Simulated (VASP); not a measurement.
# PbSe in VASP: further runs

Runs on PbSe. Level: r2SCAN. Tasks: single point.

Program: VASP 6.6.1. These are calculated values, not measurements. Logs are shortened: lines on timing, memory, paths and dates and some standing lists are left out, and cuts for length are marked.

## 1. The cell of the first run

It takes space group Fm-3m (No. 225, cubic). The conventional cell has a = 6.219 Å, b = 6.219 Å, c = 6.219 Å, α = 90.00°, β = 90.00°, γ = 90.00°. Pb (site symmetry m-3m) has 6 Se at 3.11 Å within 4.1 Å. Within 4.1 Å of Se (site symmetry m-3m) lie 6 Pb at 3.11 Å.

## 2. Single point, r2SCAN (30.06 Å³/atom)

File POSCAR:

```
PbSe
1.0
    0.0000000000      3.1094523063      3.1094523063
    3.1094523063      0.0000000000      3.1094523063
    3.1094523063      3.1094523063      0.0000000000
Pb Se
1 1
Direct
    0.5000000000      0.5000000000      0.5000000000
    0.0000000000      0.0000000000      0.0000000000
```

File INCAR.step1:

```
PREC = Accurate ; ENCUT = 520
ISMEAR = 0 ; SIGMA = 0.05
LREAL = F ; LASPH = T
NELM = 100 ; NBANDS = 17
GGA = PE ; ALGO = Normal
EDIFF = 1E-4 ; LWAVE = T
LCHARG = F
```

File INCAR.step2:

```
PREC = Accurate ; ENCUT = 520
EDIFF = 1E-7 ; ISMEAR = 0
SIGMA = 0.05 ; LREAL = F
LASPH = T ; NELM = 100
ALGO = Normal ; ISIF = 2
LWAVE = F ; LCHARG = F
METAGGA = R2SCAN ; LMIXTAU = T
NBANDS = 17 ; ISTART = 1
```

File KPOINTS:

```
Automatic mesh
0
Gamma
  10 10 10
```

Potentials or basis: VASP PAW PBE potentials, release 64 (Pb_d, Se).

Command:

```bash
cat potpaw_PBE.64/Pb_d/POTCAR potpaw_PBE.64/Se/POTCAR > POTCAR
cp INCAR.step1 INCAR
mpirun -np 1 vasp_std > vasp.out
cp INCAR.step2 INCAR
mpirun -np 1 vasp_std > vasp.out
```

OUTCAR:

```text
PREC = Accurate
   ENCUT = 520
   EDIFF = 1E-7
   ISMEAR = 0
   LREAL = F
   LASPH = T
   NELM = 100
   ISIF = 2
   METAGGA = R2SCAN
   ISTART = 1

 ion  position               nearest neighbor table
   1  0.500  0.500  0.500-   2 3.11   2 3.11   2 3.11   2 3.11   2 3.11   2 3.11
   2  0.000  0.000  0.000-   1 3.11   1 3.11   1 3.11   1 3.11   1 3.11   1 3.11

  LATTYP: Found a face centered cubic cell.
 ALAT       =     6.2189046126

  Lattice vectors:

 A1 = (   0.0000000000,   3.1094523063,   3.1094523063)
 A2 = (   3.1094523063,   0.0000000000,   3.1094523063)
 A3 = (   3.1094523063,   3.1094523063,   0.0000000000)

Analysis of symmetry for initial positions (statically):
=====================================================================
 Subroutine PRICEL returns:
 Original cell was already a primitive cell.

 Routine SETGRP: Setting up the symmetry group for a
 face centered cubic supercell.

 Subroutine GETGRP returns: Found 48 space group operations
 (whereof 48 operations were pure point group operations)
 out of a pool of 48 trial point group operations.

The static configuration has the point symmetry O_h .

Analysis of symmetry for dynamics (positions and initial velocities):
=====================================================================
 Subroutine PRICEL returns:
 Original cell was already a primitive cell.

 Routine SETGRP: Setting up the symmetry group for a
 face centered cubic supercell.

 Subroutine GETGRP returns: Found 48 space group operations
 (whereof 48 operations were pure point group operations)
 out of a pool of 48 trial point group operations.

The dynamic configuration has the point symmetry O_h .

 Subroutine INISYM returns: Found 48 space group operations
 (whereof 48 operations are pure point group operations),
 and found     1 'primitive' translations

----------------------------------------------------------------------------------------

                                     Primitive cell

  volume of cell :      60.1287

  direct lattice vectors                    reciprocal lattice vectors
     0.000000000  3.109452306  3.109452306    -0.160800022  0.160800022  0.160800022
     3.109452306  0.000000000  3.109452306     0.160800022 -0.160800022  0.160800022
     3.109452306  3.109452306  0.000000000     0.160800022  0.160800022 -0.160800022

  length of vectors
     4.397429623  4.397429623  4.397429623     0.278513808  0.278513808  0.278513808

  position of ions in fractional coordinates (direct lattice)
     0.500000000  0.500000000  0.500000000
     0.000000000  0.000000000  0.000000000

  ion indices of the primitive-cell ions
   primitive index   ion index
                 1           1
                 2           2

----------------------------------------------------------------------------------------

 KPOINTS: Automatic mesh

Automatic generation of k-mesh.
 Grid dimensions read from file:
 generate k-points for:   10   10   10

 Generating k-lattice:

  Cartesian coordinates                     Fractional coordinates (reciprocal lattice)
    -0.016080002  0.016080002  0.016080002     0.100000000  0.000000000  0.000000000
     0.016080002 -0.016080002  0.016080002     0.000000000  0.100000000  0.000000000
     0.016080002  0.016080002 -0.016080002     0.000000000  0.000000000  0.100000000

  Length of vectors
     0.027851381  0.027851381  0.027851381

  Shift w.r.t. Gamma in fractional coordinates (k-lattice)
     0.000000000  0.000000000  0.000000000

 Subroutine IBZKPT returns following result:
 ===========================================

 Found     47 irreducible k-points:

 Following reciprocal coordinates:
            Coordinates               Weight
  0.000000  0.000000  0.000000      1.000000
  0.100000  0.000000  0.000000      8.000000
  0.200000  0.000000  0.000000      8.000000
  0.300000  0.000000  0.000000      8.000000
  0.400000  0.000000  0.000000      8.000000
  0.500000  0.000000  0.000000      4.000000
[... 16 lines left out ...]
  0.300000  0.300000  0.000000      6.000000
  0.400000  0.300000  0.000000     24.000000
 [... further k-points ...]
   k-points           NKPTS =     47   k-points in BZ     NKDIM =     47   number of bands    NBANDS=     17
   number of dos      NEDOS =    301   number of ions     NIONS =      2
   total plane-waves  NPLWV =  46656
   dimension x,y,z NGX =    36 NGY =   36 NGZ =   36
   dimension x,y,z NGXF=    72 NGYF=   72 NGZF=   72
   ions per type =               1   1
   NGX,Y,Z   is equivalent  to a cutoff of  13.61, 13.61, 13.61 a.u.
   NGXF,Y,Z  is equivalent  to a cutoff of  27.22, 27.22, 27.22 a.u.
 SYSTEM =  unknown system
   PREC   = accura    normal or accurate (medium, high low for compatibility)
   ISTART =      1    job   : 0-new  1-cont  2-samecut
   ICHARG =      0    charge: 1-file 2-atom 10-const
   ISPIN  =      1    spin polarized calculation?
   LNONCOLLINEAR =      F non collinear calculations
   LSORBIT =      F    spin-orbit coupling
   LASPH  =      T    aspherical Exc in radial PAW
   ENCUT  =  520.0 eV  38.22 Ry    6.18 a.u.   8.18  8.18  8.18*2*pi/ulx,y,z
   NELM   =    100;   NELMIN=  2; NELMDL=  0     # of ELM steps
   EDIFF  = 0.1E-06   stopping-criterion for ELM
   LREAL  =      F    real-space projection
   EDIFFG = 0.1E-05   stopping-criterion for IOM
   NSW    =      0    number of steps for IOM
   IBRION =     -1    ionic relax: 0-MD 1-quasi-New 2-CG
   NFREE  =      0    steps in history (QN), initial steepest desc. (CG)
   ISIF   =      2    stress and relaxation
   ISYM   =      2    0-nonsym 1-usesym 2-fastsym
   POTIM  = 0.5000    time-step for ionic-motion
   TEBEG  =    0.0;   TEEND  =   0.0 temperature during run
   PSTRESS=    0.0 pullay stress
   NELECT =      20.0000    total number of electrons
   NUPDOWN=      -1.0000    fix difference up-down
   EMIN   =  10.00;   EMAX   =-10.00  energy-range for DOS
   EFERMI =   0.00;   METHOD = LEGACY
   ISMEAR =     0;   SIGMA  =   0.05  broadening in eV -4-tet -1-fermi 0-gaus
   EFERMI_NEDOS =   21; number of points for ismear=-14 and -15
   IALGO  =     38    algorithm
   IMIX   =      4    mixing-type and parameters
     AMIX     =   0.40;   BMIX     =  1.00
     AMIX_MAG =   1.60;   BMIX_MAG =  1.00
  volume/ion in A,a.u.               =      30.06       202.88
  Fermi-wavevector in a.u.,A,eV,Ry     =   1.134290  2.143498 17.505457  1.286615
  Thomas-Fermi vector in A             =   2.270994
   LORBIT       =      0    0 simple, 1 ext, 2 COOP (PROOUT), +10 PAW based schemes
   METAGGA = R2SCAN    functional components
   LHFCALC =     F    Hartree Fock is set to
   AEXX    =    0.0000 exact exchange contribution
   IVDW    =     0    specifies the selected vdW correction
   LEPSILON=     F    determine dielectric tensor
   LRPA    =     F    only Hartree local field effects (RPA)
 non-spin polarized calculation
 Gauss-broadening in eV      SIGMA  =   0.05
  energy-cutoff  :      520.00
  volume of cell :       60.13
 maximum number of plane-waves:      1639
 NGX is ok and might be reduce to    36

 number of electron      20.0000002 magnetization

 Free energy of the ion-electron system (eV)
  ---------------------------------------------------
  ext. energy  EPLUGINS =         0.00000000
  ---------------------------------------------------
  free energy    TOTEN  =       -71.93568077 eV

  energy without entropy =      -71.93568077  energy(sigma->0) =      -71.93568077

 E-fermi :   4.5354     XC(G=0):  -9.8345

 val. band max:        4.2970593080   @ k =   0.5000   0.0000   0.0000
 cond. band min:       5.0293632573   @ k =   0.5000   0.0000   0.0000
 fundamental gap:      0.7323039493
 Fermi energy:         4.5353792610

 k-point     1 :       0.0000    0.0000    0.0000
  band No.  band energies     occupation
      1     -13.0607      2.00000
      2     -13.0607      2.00000
      3     -13.0607      2.00000
      4     -13.0548      2.00000
      5     -13.0548      2.00000
      6      -9.4058      2.00000
[... 9 lines left out ...]
     16      11.3953      0.00000
     17      12.9717      0.00000

 k-point     2 :       0.1000    0.0000    0.0000
  band No.  band energies     occupation
      1     -13.0603      2.00000
      2     -13.0597      2.00000
      3     -13.0597      2.00000
      4     -13.0552      2.00000
      5     -13.0552      2.00000
      6      -9.3333      2.00000
[... 9 lines left out ...]
     16      11.6176      0.00000
     17      13.6950      0.00000

 k-point     3 :       0.2000    0.0000    0.0000
  band No.  band energies     occupation
      1     -13.0634      2.00000
      2     -13.0634      2.00000
      3     -13.0594      2.00000
      4     -13.0499      2.00000
      5     -13.0499      2.00000
      6      -9.1278      2.00000
[... 9 lines left out ...]
     16      12.1958      0.00000
     17      15.1221      0.00000

 k-point     4 :       0.3000    0.0000    0.0000
  band No.  band energies     occupation
      1     -13.0697      2.00000
      2     -13.0697      2.00000
      3     -13.0585      2.00000
      4     -13.0418      2.00000
      5     -13.0418      2.00000
      6      -8.8327      2.00000
[... 9 lines left out ...]
     16      13.0786      0.00000
     17      16.4280      0.00000
[... 343 lines left out ...]
      1     -13.0747      2.00000
      2     -13.0681      2.00000
      3     -13.0562      2.00000
      4     -13.0472      2.00000
      5     -13.0407      2.00000
      6      -8.7277      2.00000
[... 9 lines left out ...]
     16      14.3343      0.00000
     17      14.9887      0.00000

 k-point    23 :       0.3000    0.3000    0.0000
  band No.  band energies     occupation
      1     -13.1140      2.00000
      2     -13.0701      2.00000
      3     -13.0445      2.00000
      4     -13.0371      2.00000
      5     -13.0371      2.00000
      6      -8.6255      2.00000
[... 9 lines left out ...]
     16      14.8702      0.00000
     17      15.3853      0.00000

 k-point    24 :       0.4000    0.3000    0.0000
  band No.  band energies     occupation
      1     -13.1286      2.00000
      2     -13.0699      2.00000
      3     -13.0460      2.00000
      4     -13.0331      2.00000
      5     -13.0307      2.00000
      6      -8.4007      2.00000
[... 9 lines left out ...]
     16      15.5797      0.00000
     17      16.2648      0.00000

 [... further k-points ...]

------------------------ aborting loop because EDIFF is reached ----------------------------------------

  FORCE on cell =-STRESS in cart. coord.  units (eV):
  Direction    XX          YY          ZZ          XY          YZ          ZX
  --------------------------------------------------------------------------------------
  -------------------------------------------------------------------------------------
  Total       -0.3663593     -0.3663593     -0.3663593      0.0000000      0.0000000     -0.0000000
  in kB       -9.7619386     -9.7619386     -9.7619386      0.0000000      0.0000000     -0.0000000
  external PRESSURE =      -9.7619386 kB  Pullay stress =       0.0000000 kB

 VOLUME and BASIS-vectors are now :
 -----------------------------------------------------------------------------
  energy-cutoff  :      520.00
  volume of cell :       60.13
      direct lattice vectors                 reciprocal lattice vectors
     0.000000000  3.109452306  3.109452306    -0.160800022  0.160800022  0.160800022
     3.109452306  0.000000000  3.109452306     0.160800022 -0.160800022  0.160800022
     3.109452306  3.109452306  0.000000000     0.160800022  0.160800022 -0.160800022

 POSITION                                       TOTAL-FORCE (eV/Angst)
 -----------------------------------------------------------------------------------
      3.10945      3.10945      3.10945         0.000000      0.000000      0.000000
      0.00000      0.00000      0.00000        -0.000000     -0.000000     -0.000000
 -----------------------------------------------------------------------------------
    total drift:                                0.000000      0.000000      0.000000

  FREE ENERGIE OF THE ION-ELECTRON SYSTEM (eV)
  ---------------------------------------------------
  free  energy   TOTEN  =       -71.9356807696 eV

  energy  without entropy=      -71.9356807696  energy(sigma->0) =      -71.93568077
```

It took 84 s on 1 thread of Intel Xeon 6975P-C (Granite Rapids), shared host; peak memory 0.24 GiB.

What came out:

```
Free energy            : -71.9357 eV
Pressure               : -1.0 GPa
Band gap on the k mesh : 0.73 eV
```

Levels at points of the mesh, in eV from the valence-band top:
```
           k point  band 7  band 8  band 9  band 10  band 11  band 12  band 13  band 14
(0.00, 0.00, 0.00)   -6.40   -1.77   -1.77    -1.77     4.97     4.97     4.97     7.10
(0.50, 0.00, 0.00)   -8.76   -1.38   -1.38     0.00     0.73     2.06     2.06     9.05
(0.50, 0.50, 0.00)   -7.43   -4.71   -3.05    -3.05     4.26     5.84     5.84     6.30
```

Caveat: the PAW data sets were made with another functional, which shifts forces and pressure a little; spin-orbit coupling is left out, which moves the levels of the heavy elements. A k mesh can miss the band edges.

## 3. Single point, r2SCAN (30.65 Å³/atom)

This run uses another cell than the first one, of 30.65 Å³/atom.

File POSCAR:

```
PbSe
1.0
    0.0000000000      3.1296441209      3.1296441209
    3.1296441209      0.0000000000      3.1296441209
    3.1296441209      3.1296441209      0.0000000000
Pb Se
1 1
Direct
    0.5000000000      0.5000000000      0.5000000000
    0.0000000000      0.0000000000      0.0000000000
```

File INCAR.step1:

```
ALGO = Normal ; EDIFF = 1E-4
ENCUT = 520 ; GGA = PE
ISMEAR = 0 ; LASPH = True
LCHARG = False ; LREAL = False
LWAVE = True ; NBANDS = 17
NELM = 100 ; PREC = Accurate
SIGMA = 0.05
```

File INCAR.step2:

```
ALGO = Normal ; EDIFF = 1E-6
ENCUT = 520 ; ISIF = 2
ISMEAR = 0 ; ISTART = 1
LASPH = True ; LCHARG = False
LMIXTAU = True ; LREAL = False
LWAVE = False ; METAGGA = R2SCAN
NBANDS = 17 ; NELM = 100
PREC = Accurate ; SIGMA = 0.05
```

File KPOINTS:

```
k-points
0
Gamma
  10 10 10
```

Potentials or basis: VASP PAW PBE potentials, release 64 (Pb_d, Se).

Command:

```bash
cat potpaw_PBE.64/Pb_d/POTCAR potpaw_PBE.64/Se/POTCAR > POTCAR
cp INCAR.step1 INCAR
mpirun -np 1 vasp_std > vasp.out
cp INCAR.step2 INCAR
mpirun -np 1 vasp_std > vasp.out
```

It took 90 s on 1 thread of Intel Xeon 6975P-C (Granite Rapids), shared host; peak memory 0.24 GiB.

Results (log left out):

```yaml
Free_energy: -71.9255 eV
Pressure: -1.9 GPa
Band_gap_on_the_k_mesh: 0.79 eV
```

Levels at points of the mesh, in eV from the valence-band top:
| k point | band 6 | band 7 | band 8 | band 9 | band 10 | band 11 | band 12 | band 13 | band 14 | band 15 |
| --- | --- | --- | --- | --- | --- | --- | --- | --- | --- | --- |
| (0.00, 0.00, 0.00) | -13.53 | -6.42 | -1.66 | -1.66 | -1.66 | 4.94 | 4.94 | 4.94 | 7.15 | 7.15 |
| (0.50, 0.00, 0.00) | -12.58 | -8.64 | -1.29 | -1.29 | 0.00 | 0.79 | 2.11 | 2.11 | 9.04 | 10.56 |
| (0.50, 0.50, 0.00) | -12.28 | -7.39 | -4.54 | -2.91 | -2.91 | 4.35 | 5.78 | 5.78 | 6.23 | 11.75 |

Caveat: the PAW data sets were made with another functional, which shifts forces and pressure a little; spin-orbit coupling is left out, which moves the levels of the heavy elements.

## 4. Single point, r2SCAN (31.54 Å³/atom)

This run uses another cell than the first one, of 31.54 Å³/atom.

File POSCAR:

```
PbSe
1.0
    0.0000000000      3.1594520493      3.1594520493
    3.1594520493      0.0000000000      3.1594520493
    3.1594520493      3.1594520493      0.0000000000
Pb Se
1 1
Direct
    0.5000000000      0.5000000000      0.5000000000
    0.0000000000      0.0000000000      0.0000000000
```

File INCAR.step1:

```
SYSTEM = PbSe
PREC = Accurate ; ENCUT = 520
ISMEAR = 0 ; SIGMA = 0.05
LREAL = .FALSE. ; LASPH = .TRUE.
NELM = 80 ; NBANDS = 17
GGA = PE ; ALGO = Normal
EDIFF = 1E-4 ; LWAVE = .TRUE.
LCHARG = .FALSE.
```

File INCAR.step2:

```
SYSTEM = PbSe
PREC = Accurate ; ENCUT = 520
EDIFF = 1E-6 ; ISMEAR = 0
SIGMA = 0.05 ; LREAL = .FALSE.
LASPH = .TRUE. ; NELM = 80
ALGO = Normal ; ISIF = 2
LWAVE = .FALSE. ; LCHARG = .FALSE.
METAGGA = R2SCAN ; LMIXTAU = .TRUE.
NBANDS = 17 ; ISTART = 1
```

File KPOINTS:

```
Automatic mesh
0
G
  10 10 10
  0 0 0
```

Command:

```bash
cat potpaw_PBE.64/Pb_d/POTCAR potpaw_PBE.64/Se/POTCAR > POTCAR
cp INCAR.step1 INCAR
mpirun -np 1 vasp_std > vasp.out
cp INCAR.step2 INCAR
mpirun -np 1 vasp_std > vasp.out
```

Run time: 91 s. Hardware: 1 thread of Intel Xeon 6975P-C (Granite Rapids), shared host; peak memory 0.24 GiB.

It converged, with:

- Free energy: -71.8990 eV
- Pressure: -3.0 GPa
- Band gap on the k mesh: 0.86 eV

Levels at points of the mesh, in eV from the valence-band top:
| k point | band 7 | band 8 | band 9 | band 10 | band 11 | band 12 | band 13 | band 14 |
| --- | --- | --- | --- | --- | --- | --- | --- | --- |
| (0.00, 0.00, 0.00) | -6.45 | -1.52 | -1.52 | -1.52 | 4.88 | 4.88 | 4.88 | 7.22 |
| (0.50, 0.00, 0.00) | -8.49 | -1.17 | -1.17 | 0.00 | 0.86 | 2.18 | 2.18 | 9.01 |
| (0.50, 0.50, 0.00) | -7.34 | -4.29 | -2.72 | -2.72 | 4.47 | 5.69 | 5.69 | 6.11 |

Caveat: the cell stands under tension; the PAW data sets were made with another functional, which shifts forces and pressure a little; spin-orbit coupling is left out, which moves the levels of the heavy elements.

(Part 1 of 2 ends here.)
